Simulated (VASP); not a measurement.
NaI:

```xyz
2
Lattice="4.0405 0.0000 0.0000 0.0000 4.0405 0.0000 0.0000 0.0000 4.0405" Properties=species:S:1:pos:R:3 pbc="T T T"
Na    0.0000    0.0000    0.0000
I     2.0203    2.0203    2.0203
```

Base run:

| Quantity | Value |
| --- | --- |
| Program | VASP 6.6.1 |
| Functional | PBEsol |
| Potentials or basis | VASP PAW PBE potentials, release 64 (Na_pv, I) |
| Cutoff | 500 eV |
| k mesh | 4 × 4 × 4 |
| Occupations | gaussian, width 0.01 eV |
| Spin | no spin polarisation |

Its results: band gap on the k mesh 2.19 eV (least direct gap 2.72 eV); pressure -0.4 GPa.

Q: After a change of settings the same cell gave: band gap on the k mesh 3.25 eV (least direct gap 3.62 eV); pressure 3.6 GPa. Which change was it?
A. functional from PBEsol to PBE-based screened hybrid with 10 % exact exchange; cutoff from 500 eV to 400 eV
B. functional from PBEsol to PBE-based screened hybrid with 40 % exact exchange; cutoff from 500 eV to 400 eV
C. functional from PBEsol to HSE06; cutoff from 500 eV to 400 eV; k mesh from 4 × 4 × 4 to 2 × 2 × 2
D. functional from PBEsol to PBE-based global hybrid with 30 % exact exchange; cutoff from 500 eV to 400 eV

A: C.

Caveats: some runs use coarse meshes; the structure was generated, so it needn't be the stable form of NaI; the PAW data sets were made with another functional, which shifts forces and pressure a little; spin-orbit coupling is left out, which moves the levels of the heavy elements.

Time and hardware: 7 timed runs behind this (inputs of 2 atoms) took 6 s to 2.7 min of wall time each (median 2 min), on one MPI rank of AMD EPYC 7R13 (Zen 3). Among them: PBEsol single point, 6.5 s; HSE06 single point (2 runs), 18 s to 2.7 min each. Launch command: `mpirun -np 1 vasp_std > vasp.out`. This isn't a like-for-like benchmark. The hosts were shared with other jobs.
